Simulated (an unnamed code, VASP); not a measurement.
# InP: VASP beside the unnamed code

```
In P
1.0
     4.21398    0.00000    0.00000
     0.00000    5.95947    0.00000
     0.00000    0.00000   18.10700
In P
2 2
Direct
  0.00000 0.83871 0.48191
  0.50000 0.33869 0.51808
  0.50000 0.66130 0.42893
  0.00000 0.16130 0.57107
```

Alike in both runs: functional PBE; k mesh 6 × 5 × 1; occupations fermi-dirac, width 0.02 eV; no spin polarisation.

The unnamed code relaxed the structure, and its values are those at the end. VASP's run is a single point on that final structure, the one shown.

```csv
,VASP,unnamed code
version,VASP 6.6.1,unnamed code
potentials or method,"VASP PAW PBE potentials, release 64 (In_d, P), cutoff 520 eV","all-electron LAPW, scalar-relativistic"
```

|  | VASP | unnamed code | unnamed code less VASP |
| --- | --- | --- | --- |
| gap on the k mesh at the Fermi level (eV) | 1.83 | 1.83 | +0.002 |

The unnamed code ran all-electron here, and VASP with PAW potentials.

Time and hardware:

|  | VASP | unnamed code |
| --- | --- | --- |
| wall time | not given | 83 s |
| run on | 1 core | 1 thread |
| processor | Intel Xeon 8259CL | Intel Xeon 6975P-C (Granite Rapids) |
| launch command | `mpirun -np 1 vasp_std > vasp.out` | `dft run input.yaml --threads 1 --pin off --max-ram 3584MiB --backend cpu --events-out ev --progress --plain --runs-dir out` |

Each run was timed once on a shared host, so it is rough. The unnamed code's time covers its whole relaxation, of 2 steps. The unnamed code was a development build. These times show the scale of the cost.
